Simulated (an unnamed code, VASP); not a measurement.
Ru: VASP beside the unnamed code

```
Ru
1.0
    -1.57015    1.57015    1.57015
     1.57015   -1.57015    1.57015
     1.57015    1.57015   -1.57015
Ru
1
Direct
  0.00000 0.00000 0.00000
```

Alike in both runs: task single point; functional PBEsol; k mesh 8 × 8 × 8; occupations gaussian, width 0.1 eV; no spin polarisation.

|  | VASP | unnamed code |
| --- | --- | --- |
| version | VASP 6.6.1 | unnamed code |
| potentials or method | VASP PAW PBE potentials, release 64 (Ru_pv) | scalar-relativistic, plane waves, PAW |
| plane-wave cutoff (eV) | 500 | 420 |
| valence electrons in the cell | 14 | 16 |

```tsv
	VASP	unnamed code	unnamed code less VASP
gap on the k mesh at the Fermi level (eV)	none	none	-
pressure (GPa)	-28.3	-28.2	+0.10
```

VASP's potentials were made for PBE, not for PBEsol. A gap of «none» marks a metal or a gap that the smearing closes. Both programs put the cell under strong tension, so it lies far from rest at this level. With one functional, cell and mesh, what is left measures potentials, basis and numerics. VASP's potentials hold 14 valence electrons a cell and the unnamed code's 16, so a difference there can come from the potentials and not from the codes.

Run times:

|  | VASP | unnamed code |
| --- | --- | --- |
| wall time | not given | 1.6 s |
| run on | 1 core | 1 thread |
| processor | Intel Xeon 8259CL | not recorded |
| launch command | `mpirun -np 1 vasp_std > vasp.out` | `dft run input.yaml --threads 1 --pin off --max-ram 1331MiB --backend cpu --events-out ev --progress --plain --runs-dir out` |

Each run was timed once on a shared host, so it is rough. A run may also have computed things that aren't shown. The unnamed code was a development build.
